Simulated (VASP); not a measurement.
# SbI (Pm-3m) in VASP: notebook

SbI is run at these levels: PBE; tasks: single point, relaxation of cell and atoms.

Program: VASP 6.6.1. These are calculated values, not measurements. Logs are shortened: lines on timing, memory, paths and dates and some standing lists are left out, and cuts for length are marked.

## (1) The cell of the first run

Symmetry: Pm-3m, No. 221, cubic system. Conventional cell: a = 3.941 Å, b = 3.941 Å, c = 3.941 Å, α = 90.00°, β = 90.00°, γ = 90.00°. I (site symmetry m-3m) has 8 Sb at 3.41 Å and 6 I at 3.94 Å within 4.5 Å. Within 4.5 Å of Sb (site symmetry m-3m) lie 8 I at 3.41 Å and 6 Sb at 3.94 Å.

## (2) Single point, PBE

INCAR reads:

```
  PREC = Accurate
  ENCUT = 500
  EDIFF = 1E-6
  ISMEAR = 1
  SIGMA = 0.2299
  LREAL = False
  LASPH = True
  NELM = 120
  ALGO = Normal
  ISIF = 2
  LWAVE = False
  LCHARG = False
  GGA = PE
  NBANDS = 13
  GGA_COMPAT = False
```

KPOINTS reads:

```
Automatic mesh
0
Gamma
  5 5 5
```

POSCAR reads:

```
SbI
1.0
    3.9409272904      0.0000000000      0.0000000000
    0.0000000000      3.9409272904      0.0000000000
    0.0000000000      0.0000000000      3.9409272904
I Sb
1 1
Direct
    0.5000000000      0.5000000000      0.5000000000
    0.0000000000      0.0000000000      0.0000000000
```

Potentials or basis: VASP PAW PBE potentials, release 64 (I, Sb).

Run with:

```console
$ cat potpaw_PBE.64/I/POTCAR potpaw_PBE.64/Sb/POTCAR > POTCAR
$ mpirun -np 1 vasp_std > vasp.out
```

OUTCAR:

```text
PREC = Accurate
   ENCUT = 500
   EDIFF = 1E-6
   ISMEAR = 1
   LREAL = False
   LASPH = True
   NELM = 120
   ISIF = 2
   GGA = PE

 ion  position               nearest neighbor table
   1  0.500  0.500  0.500-   2 3.41   2 3.41   2 3.41   2 3.41   2 3.41   2 3.41   2 3.41   2 3.41

   2  0.000  0.000  0.000-   1 3.41   1 3.41   1 3.41   1 3.41   1 3.41   1 3.41   1 3.41   1 3.41

  LATTYP: Found a simple cubic cell.
 ALAT       =     3.9409272904

  Lattice vectors:

 A1 = (   3.9409272904,   0.0000000000,   0.0000000000)
 A2 = (   0.0000000000,   3.9409272904,   0.0000000000)
 A3 = (   0.0000000000,   0.0000000000,   3.9409272904)

Analysis of symmetry for initial positions (statically):
=====================================================================
 Subroutine PRICEL returns:
 Original cell was already a primitive cell.

 Routine SETGRP: Setting up the symmetry group for a
 simple cubic supercell.

 Subroutine GETGRP returns: Found 48 space group operations
 (whereof 48 operations were pure point group operations)
 out of a pool of 48 trial point group operations.

The static configuration has the point symmetry O_h .

Analysis of symmetry for dynamics (positions and initial velocities):
=====================================================================
 Subroutine PRICEL returns:
 Original cell was already a primitive cell.

 Routine SETGRP: Setting up the symmetry group for a
 simple cubic supercell.

 Subroutine GETGRP returns: Found 48 space group operations
 (whereof 48 operations were pure point group operations)
 out of a pool of 48 trial point group operations.

The dynamic configuration has the point symmetry O_h .

 Subroutine INISYM returns: Found 48 space group operations
 (whereof 48 operations are pure point group operations),
 and found     1 'primitive' translations

----------------------------------------------------------------------------------------

                                     Primitive cell

  volume of cell :      61.2062

  direct lattice vectors                    reciprocal lattice vectors
     3.940927290  0.000000000  0.000000000     0.253747386  0.000000000  0.000000000
     0.000000000  3.940927290  0.000000000     0.000000000  0.253747386  0.000000000
     0.000000000  0.000000000  3.940927290     0.000000000  0.000000000  0.253747386

  length of vectors
     3.940927290  3.940927290  3.940927290     0.253747386  0.253747386  0.253747386

  position of ions in fractional coordinates (direct lattice)
     0.500000000  0.500000000  0.500000000
     0.000000000  0.000000000  0.000000000

  ion indices of the primitive-cell ions
   primitive index   ion index
                 1           1
                 2           2

----------------------------------------------------------------------------------------

 KPOINTS: Automatic mesh

Automatic generation of k-mesh.
 Grid dimensions read from file:
 generate k-points for:    5    5    5

 Generating k-lattice:

  Cartesian coordinates                     Fractional coordinates (reciprocal lattice)
     0.050749477  0.000000000  0.000000000     0.200000000  0.000000000  0.000000000
     0.000000000  0.050749477  0.000000000     0.000000000  0.200000000  0.000000000
     0.000000000  0.000000000  0.050749477     0.000000000  0.000000000  0.200000000

  Length of vectors
     0.050749477  0.050749477  0.050749477

  Shift w.r.t. Gamma in fractional coordinates (k-lattice)
     0.000000000  0.000000000  0.000000000

 Subroutine IBZKPT returns following result:
 ===========================================

 Found     10 irreducible k-points:

 Following reciprocal coordinates:
            Coordinates               Weight
  0.000000  0.000000  0.000000      1.000000
  0.200000  0.000000  0.000000      6.000000
  0.400000  0.000000  0.000000      6.000000
  0.200000  0.200000  0.000000     12.000000
  0.400000  0.200000  0.000000     24.000000
  0.400000  0.400000  0.000000     12.000000
  0.200000  0.200000  0.200000      8.000000
  0.400000  0.200000  0.200000     24.000000
  0.400000  0.400000  0.200000     24.000000
  0.400000  0.400000  0.400000      8.000000
   k-points           NKPTS =     10   k-points in BZ     NKDIM =     10   number of bands    NBANDS=     13
   number of dos      NEDOS =    301   number of ions     NIONS =      2
   total plane-waves  NPLWV =  27000
   dimension x,y,z NGX =    30 NGY =   30 NGZ =   30
   dimension x,y,z NGXF=    60 NGYF=   60 NGZF=   60
   ions per type =               1   1
   NGX,Y,Z   is equivalent  to a cutoff of  12.66, 12.66, 12.66 a.u.
   NGXF,Y,Z  is equivalent  to a cutoff of  25.31, 25.31, 25.31 a.u.
 SYSTEM =  unknown system
   PREC   = accura    normal or accurate (medium, high low for compatibility)
   ISTART =      0    job   : 0-new  1-cont  2-samecut
   ICHARG =      2    charge: 1-file 2-atom 10-const
   ISPIN  =      1    spin polarized calculation?
   LNONCOLLINEAR =      F non collinear calculations
   LSORBIT =      F    spin-orbit coupling
   LASPH  =      T    aspherical Exc in radial PAW
   ENCUT  =  500.0 eV  36.75 Ry    6.06 a.u.   7.19  7.19  7.19*2*pi/ulx,y,z
   NELM   =    120;   NELMIN=  2; NELMDL= -5     # of ELM steps
   EDIFF  = 0.1E-05   stopping-criterion for ELM
   LREAL  =      F    real-space projection
   EDIFFG = 0.1E-04   stopping-criterion for IOM
   NSW    =      0    number of steps for IOM
   IBRION =     -1    ionic relax: 0-MD 1-quasi-New 2-CG
   NFREE  =      0    steps in history (QN), initial steepest desc. (CG)
   ISIF   =      2    stress and relaxation
   ISYM   =      2    0-nonsym 1-usesym 2-fastsym
   POTIM  = 0.5000    time-step for ionic-motion
   TEBEG  =    0.0;   TEEND  =   0.0 temperature during run
   PSTRESS=    0.0 pullay stress
   NELECT =      12.0000    total number of electrons
   NUPDOWN=      -1.0000    fix difference up-down
   EMIN   =  10.00;   EMAX   =-10.00  energy-range for DOS
   EFERMI =   0.00;   METHOD = LEGACY
   ISMEAR =     1;   SIGMA  =   0.23  broadening in eV -4-tet -1-fermi 0-gaus
   EFERMI_NEDOS =   21; number of points for ismear=-14 and -15
   IALGO  =     38    algorithm
   IMIX   =      4    mixing-type and parameters
     AMIX     =   0.40;   BMIX     =  1.00
     AMIX_MAG =   1.60;   BMIX_MAG =  1.00
  volume/ion in A,a.u.               =      30.60       206.52
  Fermi-wavevector in a.u.,A,eV,Ry     =   0.951050  1.797224 12.306425  0.904497
  Thomas-Fermi vector in A             =   2.079484
   LORBIT       =      0    0 simple, 1 ext, 2 COOP (PROOUT), +10 PAW based schemes
   GGA     = PE    functional components
   LHFCALC =     F    Hartree Fock is set to
   AEXX    =    0.0000 exact exchange contribution
   IVDW    =     0    specifies the selected vdW correction
   LEPSILON=     F    determine dielectric tensor
   LRPA    =     F    only Hartree local field effects (RPA)
 non-spin polarized calculation
 Methfessel and Paxton  Order N= 1 SIGMA  =   0.23
  energy-cutoff  :      500.00
  volume of cell :       61.21
 maximum number of plane-waves:      1562
 NGX is ok and might be reduce to    30

 number of electron      12.0000000 magnetization

 Free energy of the ion-electron system (eV)
  ---------------------------------------------------
  ext. energy  EPLUGINS =         0.00000000
  ---------------------------------------------------
  free energy    TOTEN  =        -4.87779410 eV

  energy without entropy =       -4.86939817  energy(sigma->0) =       -4.87499546

 E-fermi :   7.3318     XC(G=0):  -9.7148

 val. band max:        6.8465333597   @ k =   0.2000   0.2000   0.0000
 cond. band min:       7.3453748723   @ k =   0.4000   0.4000   0.2000
 fundamental gap:      0.4988415126
 Fermi energy:         7.3318001553

 k-point     1 :       0.0000    0.0000    0.0000
  band No.  band energies     occupation
      1      -7.3174      2.00000
      2      -1.2799      2.00000
      3       3.7848      2.00000
      4       3.7848      2.00000
      5       3.7848      2.00000
      6       9.8235     -0.00000
      7       9.8235     -0.00000
      8       9.8235     -0.00000
      9      10.0888     -0.00000
     10      10.0888     -0.00000
     11      15.9856      0.00000
     12      16.5315      0.00000
     13      16.5315      0.00000

 k-point     2 :       0.2000    0.0000    0.0000
  band No.  band energies     occupation
      1      -7.0975      2.00000
      2      -1.7601      2.00000
      3       3.6847      2.00000
      4       4.0757      2.00000
      5       4.0757      2.00000
      6       8.2260     -0.00000
      7       9.1203     -0.00000
      8       9.1203     -0.00000
      9      10.4346     -0.00000
     10      11.9717      0.00000
     11      15.6828      0.00000
     12      16.2575      0.00000
     13      16.2575      0.00000

 k-point     3 :       0.4000    0.0000    0.0000
  band No.  band energies     occupation
      1      -6.6475      2.00000
      2      -2.6599      2.00000
      3       4.2556      2.00000
      4       4.7389      2.00000
      5       4.7389      2.00000
      6       6.0554      2.00000
      7       7.8552     -0.00592
      8       7.8552     -0.00592
      9      11.4563     -0.00000
     10      13.2781      0.00000
     11      15.7323      0.00000
     12      16.9725      0.00000
     13      16.9725      0.00000
[... 81 lines left out ...]
 k-point     9 :       0.4000    0.4000    0.2000
  band No.  band energies     occupation
      1      -6.0873      2.00000
      2      -1.6818      2.00000
      3       1.8028      2.00000
      4       2.3170      2.00000
      5       4.0136      2.00000
      6       6.3649      2.00000
      7       7.3454      0.90025
      8       8.0796     -0.00004
      9      13.4712      0.00000
     10      14.7245      0.00000
     11      15.1449      0.00000
     12      16.1057      0.00000
     13      18.3197      0.00000

 k-point    10 :       0.4000    0.4000    0.4000
  band No.  band energies     occupation
      1      -5.8776      2.00000
      2      -1.1963      2.00000
      3       2.5177      2.00000
      4       2.7207      2.00000
      5       2.7207      2.00000
      6       5.3081      2.00000
      7       5.3081      2.00000
      8       6.3601      2.00000
      9      15.8728      0.00000
     10      17.1434      0.00000
     11      17.1434      0.00000
     12      19.1290      0.00000
     13      19.1291      0.00000

------------------------ aborting loop because EDIFF is reached ----------------------------------------

  FORCE on cell =-STRESS in cart. coord.  units (eV):
  Direction    XX          YY          ZZ          XY          YZ          ZX
  --------------------------------------------------------------------------------------
  -------------------------------------------------------------------------------------
  Total       -0.0468236     -0.0468236     -0.0468236      0.0000000     -0.0000000      0.0000000
  in kB       -1.2256889     -1.2256889     -1.2256889      0.0000000     -0.0000000      0.0000000
  external PRESSURE =      -1.2256889 kB  Pullay stress =       0.0000000 kB

 VOLUME and BASIS-vectors are now :
 -----------------------------------------------------------------------------
  energy-cutoff  :      500.00
  volume of cell :       61.21
      direct lattice vectors                 reciprocal lattice vectors
     3.940927290  0.000000000  0.000000000     0.253747386  0.000000000  0.000000000
     0.000000000  3.940927290  0.000000000     0.000000000  0.253747386  0.000000000
     0.000000000  0.000000000  3.940927290     0.000000000  0.000000000  0.253747386

 POSITION                                       TOTAL-FORCE (eV/Angst)
 -----------------------------------------------------------------------------------
      1.97046      1.97046      1.97046         0.000000      0.000000      0.000000
      0.00000      0.00000      0.00000         0.000000      0.000000      0.000000
 -----------------------------------------------------------------------------------
    total drift:                                0.000000     -0.000000     -0.000000

  FREE ENERGIE OF THE ION-ELECTRON SYSTEM (eV)
  ---------------------------------------------------
  free  energy   TOTEN  =        -4.8777941039 eV

  energy  without entropy=       -4.8693981735  energy(sigma->0) =       -4.87499546
```

Run time: 8 s. Hardware: 1 thread of Intel Xeon 8481C, shared host; peak memory 0.16 GiB.

Results:

* Free energy: -4.8778 eV
* Pressure: -0.1 GPa
* Band gap on the k mesh: zero (bands 6 and 7 overlap by 4.52 eV)

Levels at points of the mesh, in eV from the Fermi level:
| k point | band 4 | band 5 | band 6 | band 7 | band 8 | band 9 |
| --- | --- | --- | --- | --- | --- | --- |
| (0.00, 0.00, 0.00) | -3.55 | -3.55 | 2.49 | 2.49 | 2.49 | 2.76 |

Caveat: spin-orbit coupling is left out, which moves the levels of the heavy elements.

## (3) Relaxation of cell and atoms, PBE

This run uses another cell than the first one, of 28.26 Å³/atom.

INCAR reads:

```
SYSTEM = SbI
PREC     = Accurate       ! precision mode
ENCUT    = 500            ! plane-wave cutoff, eV
EDIFF    = 1E-7           ! SCF threshold, eV
ISMEAR   = 1              ! smearing method
SIGMA    = 0.2299         ! smearing width, eV
LREAL    = .FALSE.        ! projectors in reciprocal space
LASPH    = .TRUE.         ! aspherical terms in the spheres
NELM     = 120            ! most SCF steps
ALGO     = Normal         ! electronic algorithm
ISIF     = 3              ! what is computed and relaxed
LWAVE    = .FALSE.        ! write WAVECAR
LCHARG   = .FALSE.        ! write CHGCAR
GGA      = PE             ! functional
IBRION   = 2              ! ionic algorithm
NSW      = 60             ! ionic steps
EDIFFG   = -0.01          ! ionic threshold
GGA_COMPAT= .FALSE.      
NELMIN   = 4
```

KPOINTS reads:

```
regular mesh
0
G
  5 5 5
  0 0 0
```

POSCAR reads:

```
SbI
1.0
    3.8378870000      0.0000000000      0.0000000000
    0.0000000000      3.8378870000      0.0000000000
    0.0000000000      0.0000000000      3.8378870000
I Sb
1 1
Direct
    0.5000000000      0.5000000000      0.5000000000
    0.0000000000      0.0000000000      0.0000000000
```

Potentials or basis: VASP PAW PBE potentials, release 64 (I, Sb).

Run with:

```console
$ cat potpaw_PBE.64/I/POTCAR potpaw_PBE.64/Sb/POTCAR > POTCAR
$ mpirun -np 1 vasp_std > vasp.out
```

It took 18 s on 1 thread of Intel Xeon 8481C, shared host; peak memory 0.16 GiB.

The run converged. Its results:

```yaml
Free_energy: -4.8778 eV
Relaxed_volume: 30.50 Å³/atom
Relaxed_cell: a = 3.937 Å, b = 3.937 Å, c = 3.937 Å, α = 90.00°, β = 90.00°, γ = 90.00°
Space_group_after_relaxing_to_0.1_Å: Pm-3m (No. 221)
Energy_gained_by_relaxing: 25.8 meV/atom
Ionic_steps: 3
Pressure_after_relaxing: 0.0 GPa
Band_gap_on_the_k_mesh: zero (bands 6 and 7 overlap by 4.54 eV)
```

Step by step:
```csv
step,energy change (eV),largest force (eV/Å),pressure (GPa),volume (Å³)
1,0.0000,0.0000,3.98,56.53
2,-0.0472,0.0000,-0.94,62.47
3,-0.0515,0.0000,0.01,61.01
```

Final structure:
```cif
data_structure
_symmetry_space_group_name_H-M 'P 1'
_symmetry_Int_Tables_number 1
_cell_length_a 3.9366
_cell_length_b 3.9366
_cell_length_c 3.9366
_cell_angle_alpha 90.000
_cell_angle_beta 90.000
_cell_angle_gamma 90.000
_cell_volume 61.01
loop_
_atom_site_label
_atom_site_type_symbol
_atom_site_fract_x
_atom_site_fract_y
_atom_site_fract_z
_atom_site_occupancy
I1 I 0.50000 0.50000 0.50000 1
Sb1 Sb 0.00000 0.00000 0.00000 1
```

Levels at points of the mesh, in eV from the Fermi level:
| k point | band 3 | band 4 | band 5 | band 6 | band 7 | band 8 | band 9 | band 10 |
| --- | --- | --- | --- | --- | --- | --- | --- | --- |
| (0.00, 0.00, 0.00) | -3.56 | -3.56 | -3.56 | 2.51 | 2.51 | 2.51 | 2.75 | 2.75 |

Caveat: spin-orbit coupling is left out, which moves the levels of the heavy elements.

## (4) Relaxation of cell and atoms, PBE, collinear spin

This run uses another cell than the first one, of 28.26 Å³/atom.

INCAR reads:

```
ALGO = Normal
EDIFF = 1E-7
EDIFFG = -0.01
ENCUT = 500
GGA = PE
GGA_COMPAT = False
IBRION = 2
ISIF = 3
ISMEAR = 1
ISPIN = 2
LASPH = True
LCHARG = False
LORBIT = 11
LREAL = False
LWAVE = False
MAGMOM = 0.2 0.2
NELM = 200
NELMIN = 4
NSW = 60
PREC = Accurate
SIGMA = 0.2299
```

KPOINTS reads:

```
k-points
0
Gamma
  5 5 5
```

POSCAR is that of step 3.

Run with:

```console
$ cat potpaw_PBE.64/I/POTCAR potpaw_PBE.64/Sb/POTCAR > POTCAR
$ mpirun -np 1 vasp_std > vasp.out
```

It took 31 s on 1 thread of Intel Xeon 8481C, shared host; peak memory 0.18 GiB.

It converged, with:

```
Free energy                                           : -4.8778 eV
Relaxed volume                                        : 30.50 Å³/atom
Relaxed cell                                          : a = 3.937 Å, b = 3.937 Å, c = 3.937 Å, α = 90.00°, β = 90.00°, γ = 90.00°
Space group after relaxing (to 0.1 Å)                 : Pm-3m (No. 221)
Energy gained by relaxing                             : 25.8 meV/atom
Ionic steps                                           : 3
Pressure after relaxing                               : 0.0 GPa
Band gap on the k mesh                                : zero (filled and empty bands overlap)
Net moment                                            : 0.00 μB per cell
Valence electrons inside the program's atomic spheres : I 4.21; Sb 2.26
```

Step by step:
| step | energy change (eV) | largest force (eV/Å) | pressure (GPa) | volume (Å³) |
| --- | --- | --- | --- | --- |
| 1 | 0.0000 | 0.0000 | 3.98 | 56.53 |
| 2 | -0.0472 | 0.0000 | -0.93 | 62.47 |
| 3 | -0.0515 | 0.0000 | 0.01 | 61.01 |

Final structure:
```xyz
2
Lattice="3.9367 0.0000 0.0000 0.0000 3.9367 0.0000 0.0000 0.0000 3.9367" Properties=species:S:1:pos:R:3 pbc="T T T"
I     1.9683    1.9683    1.9683
Sb    0.0000    0.0000    0.0000
```

Levels at points of the mesh, in eV from the Fermi level:
Spin up:
```csv
k point,band 3,band 4,band 5,band 6,band 7,band 8,band 9,band 10
"(0.00, 0.00, 0.00)",-3.56,-3.56,-3.56,2.51,2.51,2.51,2.75,2.75
```
Spin down:
```tsv
k point	band 2	band 3	band 4	band 5	band 6	band 7	band 8	band 9	band 10
(0.00, 0.00, 0.00)	-8.61	-3.56	-3.56	-3.56	2.51	2.51	2.51	2.75	2.75
```

Caveat: spin-orbit coupling is left out, which moves the levels of the heavy elements.

## (5) The runs side by side

| task | spin | cell | gap on the mesh (eV) | pressure (GPa) | relaxed volume (Å³/atom) |
| --- | --- | --- | --- | --- | --- |
| single point | off | a = 3.941 Å, 2 atoms | none | -0.1 | - |
| relaxation of cell and atoms | off | relaxed from a = 3.838 Å, 2 atoms | none | 0.0 | 30.50 |
| relaxation of cell and atoms | collinear | relaxed from a = 3.838 Å, 2 atoms | none | 0.0 | 30.50 |

Alike in all rows: level PBE; potentials or basis VASP PAW PBE potentials, release 64 (I, Sb); k mesh 5 × 5 × 5; cutoff (eV) 500; smearing methfessel-paxton 0.2299 eV.

Caveats: spin-orbit coupling is left out, which moves the levels of the heavy elements.

Total energies depend on the potentials used, so only differences within one code and one set of settings carry meaning.

The gap in the log of VASP goes by the Fermi energy; the results here count the filled bands.